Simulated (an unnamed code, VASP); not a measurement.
One calculation of HfB2, two programs

```
Hf B
1.0
     3.14000    0.00000    0.00000
    -1.57000    2.71932    0.00000
     0.00000    0.00000    3.47000
Hf B
1 2
Direct
  0.00000 0.00000 0.00000
  0.33333 0.66667 0.50000
  0.66667 0.33333 0.50000
```

Alike in both runs: task relaxation of cell and atoms; functional LDA; k mesh 21 × 21 × 16; occupations gaussian, width 0.1 eV; no spin polarisation.

```csv
,VASP,unnamed code
version,VASP 6.6.1,unnamed code
potentials or method,"VASP PAW LDA potentials, release 64 (Hf_pv, B)","scalar-relativistic, plane waves, PAW"
plane-wave cutoff (eV),600,420
valence electrons in the cell,16,32
```

The unnamed code gave:

```
gap on the k mesh at the Fermi level, each at its own relaxed structure (eV)  : none
relaxed volume (Å³/atom)                                                      : 9.51
relaxed length of the cell vector where the two differ most in proportion (Å) : 3.422
```

**Question.** What did VASP give for the same quantities?

**Answer.** gap on the k mesh at the Fermi level, each at its own relaxed structure (eV): none; relaxed volume (Å³/atom): 9.54; relaxed length of the cell vector where the two differ most in proportion (Å): 3.428.

LDA's correlation is that of Perdew and Zunger in VASP and of Perdew and Wang (1992) in the unnamed code. A gap of «none» marks a metal or a gap that the smearing closes. VASP's potentials hold 16 valence electrons a cell and the unnamed code's 32, so a difference there can come from the potentials and not from the codes.

Neither program's run includes spin-orbit coupling.

Time and hardware:

- unnamed code: 53 s of wall time on 4 threads of an Arm Neoverse N1, started by `dft run input.yaml --threads 4 --pin off --max-ram 8192MiB --backend cpu --events-out ev --progress --plain --runs-dir out`.

Each run was timed once on a shared host, so it is rough. The unnamed code's time covers its whole relaxation, of 8 steps. The unnamed code was a development build. These times show the scale of the cost.
